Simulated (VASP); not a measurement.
# LaN in VASP: further runs

LaN is run at these levels: PBE; tasks: single point.

All numbers are computed with VASP 6.6.1; they aren't measurements. Logs are shortened: lines on timing, memory, paths and dates and some standing lists are left out, and cuts for length are marked.

## Step 1: The cell of the first run

The cell holds a disordered packing, 16 atoms: a = 5.782 Å, b = 7.349 Å, c = 7.186 Å, α = 81.42°, β = 94.95°, γ = 88.90°.

## Step 2: Single point, PBE

The input, INCAR:

```
SYSTEM = LaN
  ALGO = Normal
  EDIFF = 1E-7
  ENCUT = 520
  GGA = PE
  ISIF = 2
  ISMEAR = -1
  LASPH = .True.
  LCHARG = .False.
  LREAL = Auto
  LWAVE = .False.
  NBANDS = 78
  NELM = 100
  PREC = Accurate
  SIGMA = 0.1
```

The input, KPOINTS:

```
k-points
0
Gamma
  3 2 2
  0 0 0
```

The input, POSCAR:

```
LaN
1.0
    5.7540760000     -0.0548590000     -0.5652460000
    0.2246590000      7.3444360000      0.1331880000
    0.0854480000      0.9412290000      7.1234440000
La N
8 8
Direct
    0.5081523689      0.9432886916      0.2316655202
    0.6014881061      0.8786429447      0.8083709298
    0.7839651632      0.3115957529      0.0903950894
    0.1079870867      0.0477877916      0.8932817480
    0.9835338692      0.8817429610      0.5021519091
    0.3529764416      0.2037297929      0.5130956540
    0.3187066026      0.5418829036      0.1785895042
    0.2834007974      0.5350334734      0.7393641515
    0.1230742456      0.1046143441      0.2410926302
    0.6619826675      0.3948829464      0.6599851680
    0.6884459970      0.6349741152      0.0909531139
    0.1003882300      0.8315775765      0.1850260760
    0.8705866282      0.2427270185      0.6096990842
    0.9855238237      0.3658123590      0.4316775120
    0.8655040519      0.5196490386      0.7261852114
    0.8431095022      0.8324098400      0.1053094924
```

Potentials or basis: VASP PAW PBE potentials, release 64 (La, N).

Run with:

```console
> cat potpaw_PBE.64/La/POTCAR potpaw_PBE.64/N/POTCAR > POTCAR
> mpirun -np 1 vasp_std > vasp.out
```

OUTCAR:

```text
SYSTEM = LaN
   EDIFF = 1E-7
   ENCUT = 520
   GGA = PE
   ISIF = 2
   ISMEAR = -1
   LASPH = .True.
   LREAL = Auto
   NELM = 100
   PREC = Accurate

 ion  position               nearest neighbor table
   1  0.508  0.943  0.232-  16 2.39   9 2.51  12 2.52   6 3.16   4 3.20   5 3.21   7 3.23   2 3.24
                             3 3.24
   2  0.601  0.879  0.808-  16 2.42  11 2.51   6 3.18   8 3.22   4 3.23   1 3.24   5 3.25   4 3.25

   3  0.784  0.312  0.090-  11 2.43   9 2.52  14 2.71   4 3.23   1 3.24   7 3.31   7 3.61
   4  0.108  0.048  0.893-  12 2.44  13 2.58   9 2.59  16 2.64   1 3.20   3 3.23   2 3.23   2 3.25
                             6 3.25   5 3.26
   5  0.984  0.882  0.502-   9 2.50  12 2.51   1 3.21   6 3.22   8 3.23   2 3.25   4 3.26
   6  0.353  0.204  0.513-  14 2.40   9 2.48  10 2.55   1 3.16   8 3.16   2 3.18   7 3.18   5 3.22
                             4 3.25
   7  0.319  0.542  0.179-  11 2.37  12 2.46   8 3.15   6 3.18   1 3.23   3 3.31   3 3.61
   8  0.283  0.535  0.739-  15 2.42  10 2.55   7 3.15   6 3.16   2 3.22   5 3.23
   9  0.123  0.105  0.241-   6 2.48   5 2.50   1 2.51   3 2.52   4 2.59
  10  0.662  0.395  0.660-  15 1.59  13 1.73   8 2.55   6 2.55
  11  0.688  0.635  0.091-  16 1.73   7 2.37   3 2.43   2 2.51
  12  0.100  0.832  0.185-  16 1.55   4 2.44   7 2.46   5 2.51   1 2.52
  13  0.871  0.243  0.610-  14 1.65  10 1.73   4 2.58
  14  0.986  0.366  0.432-  13 1.65   6 2.40   3 2.71
  15  0.866  0.520  0.726-  10 1.59   8 2.42
  16  0.843  0.832  0.105-  12 1.55  11 1.73   1 2.39   2 2.42   4 2.64

  LATTYP: Found a triclinic cell.
 ALAT       =    11.4942578910
 B/A-ratio  =     0.5030366330
 C/A-ratio  =     0.6393695271
 COS(alpha) =     0.0191683339
 COS(beta)  =     0.5557178941
 COS(gamma) =     0.5692563099

  Lattice vectors:

 A1 = (  -5.8932870000,  -6.3483480000,   7.5555020000)
 A2 = (  -5.7540760000,   0.0548590000,   0.5652460000)
 A3 = (  -0.2246590000,  -7.3444360000,  -0.1331880000)

Analysis of symmetry for initial positions (statically):
=====================================================================
 Subroutine PRICEL returns:
 Original cell was already a primitive cell.

 Routine SETGRP: Setting up the symmetry group for a
 triclinic supercell.

 Subroutine GETGRP returns: Found  1 space group operations
 (whereof  1 operations were pure point group operations)
 out of a pool of  2 trial point group operations.

The static configuration has the point symmetry C_1 .

Analysis of symmetry for dynamics (positions and initial velocities):
[... 128 lines left out ...]
   ISIF   =      2    stress and relaxation
   ISYM   =      2    0-nonsym 1-usesym 2-fastsym
   POTIM  = 0.5000    time-step for ionic-motion
   TEBEG  =    0.0;   TEEND  =   0.0 temperature during run
   PSTRESS=    0.0 pullay stress
   NELECT =     128.0000    total number of electrons
   NUPDOWN=      -1.0000    fix difference up-down
   EMIN   =  10.00;   EMAX   =-10.00  energy-range for DOS
   EFERMI =   0.00;   METHOD = LEGACY
   ISMEAR =    -1;   SIGMA  =   0.10  broadening in eV -4-tet -1-fermi 0-gaus
   EFERMI_NEDOS =   21; number of points for ismear=-14 and -15
   IALGO  =     38    algorithm
   IMIX   =      4    mixing-type and parameters
     AMIX     =   0.40;   BMIX     =  1.00
     AMIX_MAG =   1.60;   BMIX_MAG =  1.00
  volume/ion in A,a.u.               =      18.79       126.80
  Fermi-wavevector in a.u.,A,eV,Ry     =   1.231579  2.327346 20.637122  1.516786
  Thomas-Fermi vector in A             =   2.366383
   LORBIT       =      0    0 simple, 1 ext, 2 COOP (PROOUT), +10 PAW based schemes
   GGA     = PE    functional components
   LHFCALC =     F    Hartree Fock is set to
   AEXX    =    0.0000 exact exchange contribution
   IVDW    =     0    specifies the selected vdW correction
   LEPSILON=     F    determine dielectric tensor
   LRPA    =     F    only Hartree local field effects (RPA)
 non-spin polarized calculation
  energy-cutoff  :      520.00
  volume of cell :      300.64
 maximum number of plane-waves:      8106
 NGX is ok and might be reduce to    48
   NGX = 21   NGY = 27   NGZ = 27

 number of electron     127.9999997 magnetization

 Free energy of the ion-electron system (eV)
  ---------------------------------------------------
  ext. energy  EPLUGINS =         0.00000000
  ---------------------------------------------------
  free energy    TOTEN  =      -100.91808215 eV

  energy without entropy =     -100.51793279  energy(sigma->0) =     -100.71800747

 E-fermi :   9.1538     XC(G=0): -10.5954

 val. band max:        9.1384289662   @ k =   0.3333   0.0000   0.5000
 cond. band min:       9.1597498356   @ k =   0.3333   0.5000   0.0000
 fundamental gap:      0.0213208695
 Fermi energy:         9.1538268400

 k-point     1 :       0.0000    0.0000    0.0000
  band No.  band energies     occupation
      1     -23.7929      2.00000
      2     -23.5077      2.00000
      3     -23.4319      2.00000
      4     -23.3032      2.00000
      5     -23.2271      2.00000
      6     -23.1261      2.00000
[... 621 lines left out ...]
     75      10.4979      0.00000
     76      10.5504      0.00000
 [bands above 76 left out]

------------------------ aborting loop because EDIFF is reached ----------------------------------------

  FORCE on cell =-STRESS in cart. coord.  units (eV):
  Direction    XX          YY          ZZ          XY          YZ          ZX
  --------------------------------------------------------------------------------------
  -------------------------------------------------------------------------------------
  Total       -5.3046252     10.3891823      7.0700234     -3.3169046      5.0956118     -3.6648118
  in kB      -28.2694373     55.3660866     37.6776070    -17.6764660     27.1555620    -19.5305348
  external PRESSURE =      21.5914188 kB  Pullay stress =       0.0000000 kB

 VOLUME and BASIS-vectors are now :
 -----------------------------------------------------------------------------
  energy-cutoff  :      520.00
  volume of cell :      300.64
      direct lattice vectors                 reciprocal lattice vectors
     5.754076000 -0.054859000 -0.565246000     0.173603496 -0.005285259 -0.001384082
     0.224659000  7.344436000  0.133188000    -0.000469799  0.136498833 -0.018030115
     0.085448000  0.941229000  7.123444000     0.013784239 -0.002971523  0.140608819

 POSITION                                       TOTAL-FORCE (eV/Angst)
 -----------------------------------------------------------------------------------
      3.15566      7.11810      1.48866        -1.004639     -0.414833      0.722684
      3.72748      7.18100      5.53542         0.914430     -1.058737     -0.476234
      4.58872      2.33057      0.24229         1.299483      1.448367     -0.080827
      0.70843      1.18583      6.30857        -0.827991      0.329317      1.234935
      5.90033      6.89459      3.13855        -0.629820     -0.887949     -1.433638
      2.12067      1.95986      3.48262         0.298403      0.712555     -0.029084
[... 8 lines left out ...]
      5.15897      4.45256      4.75293        -2.711221     -0.243673      0.205449
      5.04732      6.16645      0.38447         2.783199     -0.701369      0.858600
 -----------------------------------------------------------------------------------
    total drift:                                0.000118     -0.002260     -0.000613

  FREE ENERGIE OF THE ION-ELECTRON SYSTEM (eV)
  ---------------------------------------------------
  free  energy   TOTEN  =      -100.9180821457 eV

  energy  without entropy=     -100.5179327932  energy(sigma->0) =     -100.71800747
```

It took 8.7 min on 1 thread of Intel Xeon Platinum 8488C (Sapphire Rapids), shared host; peak memory 0.42 GiB.

What came out:

| Item | Value |
| --- | --- |
| Free energy | -100.9181 eV |
| Pressure | 2.2 GPa |
| Largest force | 5.238 eV/Å |
| Band gap on the k mesh | zero (bands 64 and 65 overlap by 0.04 eV) |

Forces on the atoms (eV/Å):
```
La  -1.005 -0.415  0.723
La   0.914 -1.059 -0.476
La   1.299  1.448 -0.081
La  -0.828  0.329  1.235
La  -0.630 -0.888 -1.434
La   0.298  0.713 -0.029
La  -1.419  0.482  0.616
La  -1.227 -0.606 -0.607
N    0.456  1.303 -0.982
N    5.007  1.176  0.995
N   -0.365  1.090  0.357
N   -2.157 -2.411 -0.244
N   -0.073  1.009 -3.067
N   -0.342 -1.227  1.931
N   -2.711 -0.244  0.205
N    2.783 -0.701  0.859
```

Levels at points of the mesh, in eV from the Fermi level:
| k point | band 62 | band 63 | band 64 | band 65 | band 66 | band 67 |
| --- | --- | --- | --- | --- | --- | --- |
| (0.00, 0.00, 0.00) | -0.35 | -0.16 | 0.05 | 0.10 | 0.29 | 0.55 |
| (0.00, 0.50, 0.00) | -0.65 | -0.32 | -0.25 | 0.21 | 0.37 | 0.42 |
| (0.00, 0.00, 0.50) | -0.36 | -0.19 | -0.08 | 0.05 | 0.41 | 0.44 |
| (0.00, 0.50, 0.50) | -0.24 | -0.19 | -0.08 | 0.14 | 0.19 | 0.41 |

Caveat: the k points lie up to 0.44 Å⁻¹ apart; spin-orbit coupling is left out, which moves the levels of the heavy elements.

## Step 3: Single point, PBE

The input, INCAR:

```
PREC = Accurate
ENCUT = 520
EDIFF = 1E-6
ISMEAR = -1
SIGMA = 0.1
LREAL = Auto
LASPH = True
NELM = 80
ALGO = Normal
ISIF = 2
LWAVE = False
LCHARG = False
GGA = PE
NBANDS = 78
```

The input, KPOINTS:

```
Automatic mesh
0
Gamma
  3 2 2
```

The input, POSCAR:

```
LaN
1.0
    5.7540760000     -0.0548590000     -0.5652460000
    0.2246590000      7.3444360000      0.1331880000
    0.0854480000      0.9412290000      7.1234440000
La N
8 8
Direct
    0.5044826722      0.9460942976      0.2321150282
    0.6006585960      0.8770220116      0.8090639950
    0.7907509278      0.3141899911      0.0903292652
    0.1089794771      0.0454528554      0.8949818990
    0.9840260111      0.8822595357      0.4980573138
    0.3560926357      0.2050697676      0.5123249520
    0.3170715866      0.5438991973      0.1751023241
    0.2774709881      0.5317518297      0.7412462853
    0.1230967502      0.1010315996      0.2557261276
    0.7020611537      0.4002208889      0.6777284470
    0.6750105385      0.6359860730      0.1035140157
    0.0707105903      0.8213698695      0.1647640198
    0.8731754764      0.2461454073      0.5899396880
    0.9988361769      0.3589565182      0.4549774593
    0.8541397851      0.5085362648      0.7260265075
    0.8483006774      0.8342181455      0.1138799882
```

Potentials or basis: VASP PAW PBE potentials, release 64 (La, N).

Run with:

```console
> cat potpaw_PBE.64/La/POTCAR potpaw_PBE.64/N/POTCAR > POTCAR
> mpirun -np 1 vasp_std > vasp.out
```

OUTCAR:

```text
PREC = Accurate
   ENCUT = 520
   EDIFF = 1E-6
   ISMEAR = -1
   LREAL = Auto
   LASPH = True
   NELM = 80
   ISIF = 2
   GGA = PE

 ion  position               nearest neighbor table
   1  0.504  0.946  0.232-  16 2.41   9 2.49  12 2.72   6 3.13   4 3.18   5 3.21   7 3.24   2 3.25
                             3 3.28
   2  0.601  0.877  0.809-  16 2.49  11 2.55   6 3.19   4 3.22   1 3.25   8 3.25   4 3.26   5 3.28

   3  0.791  0.314  0.090-  11 2.46   9 2.55   4 3.22   1 3.28   7 3.34   7 3.56
   4  0.109  0.045  0.895-  12 2.38  16 2.63   9 2.68  13 2.70   1 3.18   3 3.22   2 3.22   2 3.26
                             6 3.28   5 3.29
   5  0.984  0.882  0.498-   9 2.39  12 2.59   1 3.21   6 3.24   8 3.25   2 3.28   4 3.29
   6  0.356  0.205  0.512-  14 2.31   9 2.41   1 3.13   8 3.15   2 3.19   7 3.19   5 3.24   4 3.28

   7  0.317  0.544  0.175-  11 2.27  12 2.45   8 3.12   6 3.19   1 3.24   3 3.34   3 3.56
   8  0.277  0.532  0.741-  15 2.45  10 2.72   7 3.12   6 3.15   5 3.25   2 3.25
   9  0.123  0.101  0.256-   5 2.39   6 2.41   1 2.49   3 2.55   4 2.68
  10  0.702  0.400  0.678-  15 1.26  13 1.71   8 2.72
  11  0.675  0.636  0.104-   7 2.27   3 2.46   2 2.55
  12  0.071  0.821  0.165-  16 1.30   4 2.38   7 2.45   5 2.59   1 2.72
  13  0.873  0.246  0.590-  14 1.44  10 1.71   4 2.70
  14  0.999  0.359  0.455-  13 1.44   6 2.31
  15  0.854  0.509  0.726-  10 1.26   8 2.45
  16  0.848  0.834  0.114-  12 1.30   1 2.41   2 2.49   4 2.63

  LATTYP: Found a triclinic cell.
 ALAT       =    11.4942578910
 B/A-ratio  =     0.5030366330
 C/A-ratio  =     0.6393695271
 COS(alpha) =     0.0191683339
 COS(beta)  =     0.5557178941
 COS(gamma) =     0.5692563099

  Lattice vectors:

 A1 = (  -5.8932870000,  -6.3483480000,   7.5555020000)
 A2 = (  -5.7540760000,   0.0548590000,   0.5652460000)
 A3 = (  -0.2246590000,  -7.3444360000,  -0.1331880000)

Analysis of symmetry for initial positions (statically):
=====================================================================
[... 159 lines left out ...]
   LORBIT       =      0    0 simple, 1 ext, 2 COOP (PROOUT), +10 PAW based schemes
   GGA     = PE    functional components
   LHFCALC =     F    Hartree Fock is set to
   AEXX    =    0.0000 exact exchange contribution
   IVDW    =     0    specifies the selected vdW correction
   LEPSILON=     F    determine dielectric tensor
   LRPA    =     F    only Hartree local field effects (RPA)
 non-spin polarized calculation
  energy-cutoff  :      520.00
  volume of cell :      300.64
 maximum number of plane-waves:      8106
 NGX is ok and might be reduce to    48
   NGX = 21   NGY = 27   NGZ = 27

 number of electron     128.0000003 magnetization

 Free energy of the ion-electron system (eV)
  ---------------------------------------------------
  ext. energy  EPLUGINS =         0.00000000
  ---------------------------------------------------
  free energy    TOTEN  =      -103.52742117 eV

  energy without entropy =     -103.13666763  energy(sigma->0) =     -103.33204440

 E-fermi :   9.2390     XC(G=0): -10.5649

 val. band max:        9.2354264219   @ k =   0.3333   0.5000   0.0000
 cond. band min:       9.2875112387   @ k =   0.3333   0.0000   0.5000
 fundamental gap:      0.0520848168
 Fermi energy:         9.2390260959

 k-point     1 :       0.0000    0.0000    0.0000
  band No.  band energies     occupation
      1     -23.7187      2.00000
      2     -23.4339      2.00000
      3     -23.3478      2.00000
      4     -23.2468      2.00000
      5     -23.1728      2.00000
      6     -23.0694      2.00000
[... 621 lines left out ...]
     75      10.5839      0.00000
     76      10.6466      0.00000
 [bands above 76 left out]

------------------------ aborting loop because EDIFF is reached ----------------------------------------

  FORCE on cell =-STRESS in cart. coord.  units (eV):
  Direction    XX          YY          ZZ          XY          YZ          ZX
  --------------------------------------------------------------------------------------
  -------------------------------------------------------------------------------------
  Total        6.7928417     17.1682018     10.0931581     -0.4521205      6.2800696     -2.8055243
  in kB       36.2004492     91.4928746     53.7885129     -2.4094429     33.4677810    -14.9512156
  external PRESSURE =      60.4939455 kB  Pullay stress =       0.0000000 kB

 VOLUME and BASIS-vectors are now :
 -----------------------------------------------------------------------------
  energy-cutoff  :      520.00
  volume of cell :      300.64
      direct lattice vectors                 reciprocal lattice vectors
     5.754076000 -0.054859000 -0.565246000     0.173603496 -0.005285259 -0.001384082
     0.224659000  7.344436000  0.133188000    -0.000469799  0.136498833 -0.018030115
     0.085448000  0.941229000  7.123444000     0.013784239 -0.002971523  0.140608819

 POSITION                                       TOTAL-FORCE (eV/Angst)
 -----------------------------------------------------------------------------------
      3.13521      7.13933      1.49431        -1.365664     -0.618099      0.568885
      3.72240      7.16979      5.54061         0.635897     -1.014320     -0.186050
      4.62834      2.34919      0.23833         1.407260      1.379249      0.346546
      0.71376      1.17023      6.31981        -0.519211      0.588427      0.846167
      5.90293      6.89450      3.10917        -0.611950     -0.793887     -1.487305
      2.13883      1.96880      3.47555         0.802278      0.714767      0.123398
[... 8 lines left out ...]
      5.09107      4.37141      4.75674        -0.318857      1.708317      1.049194
      5.07833      6.18751      0.44283         1.426530      0.285229      0.740135
 -----------------------------------------------------------------------------------
    total drift:                               -0.000105      0.000344     -0.003156

  FREE ENERGIE OF THE ION-ELECTRON SYSTEM (eV)
  ---------------------------------------------------
  free  energy   TOTEN  =      -103.5274211730 eV

  energy  without entropy=     -103.1366676261  energy(sigma->0) =     -103.33204440
```

stdout:

```text
POSCAR found type information on POSCAR LaN
 POSCAR found :  2 types and      16 ions
 scaLAPACK will be used
 LDA part: xc-table for (Slater+PW92), standard interpolation
 POSCAR, INCAR and KPOINTS ok, starting setup
 FFT: planning ... GRIDC
 FFT: planning ... GRID_SOFT
 FFT: planning ... GRID
 WAVECAR not read
 entering main loop
```

Run time: 7.5 min. Hardware: 1 thread of Intel Xeon Platinum 8488C (Sapphire Rapids), shared host; peak memory 0.43 GiB.

Results:

- Free energy: -103.5274 eV
- Pressure: 6.0 GPa
- Largest force: 3.589 eV/Å
- Band gap on the k mesh: zero (bands 64 and 65 overlap by 0.06 eV)

Forces in eV/Å, atoms in the order of the input:
```
La  -1.366 -0.618  0.569
La   0.636 -1.014 -0.186
La   1.407  1.379  0.347
La  -0.519  0.588  0.846
La  -0.612 -0.794 -1.487
La   0.802  0.715  0.123
La  -1.456  0.179  0.703
La  -0.455 -0.424 -0.708
N    0.560  1.383 -0.782
N    0.115  0.055  0.569
N   -0.759 -0.167 -0.240
N    0.037 -2.428  0.152
N    1.502 -0.340 -3.242
N   -1.000 -0.507  1.547
N   -0.319  1.708  1.049
N    1.427  0.285  0.740
```

Stress tensor (GPa, compression positive):
```
 3.62 -0.24 -1.50
-0.24  9.15  3.35
-1.50  3.35  5.38
```

Caveat: the k points lie up to 0.44 Å⁻¹ apart; the standard files for N, O and F lose accuracy on very short bonds; spin-orbit coupling is left out, which moves the levels of the heavy elements.

[end of part 1 of 2]

The gap in the log of VASP goes by the Fermi energy; the results here count the filled bands.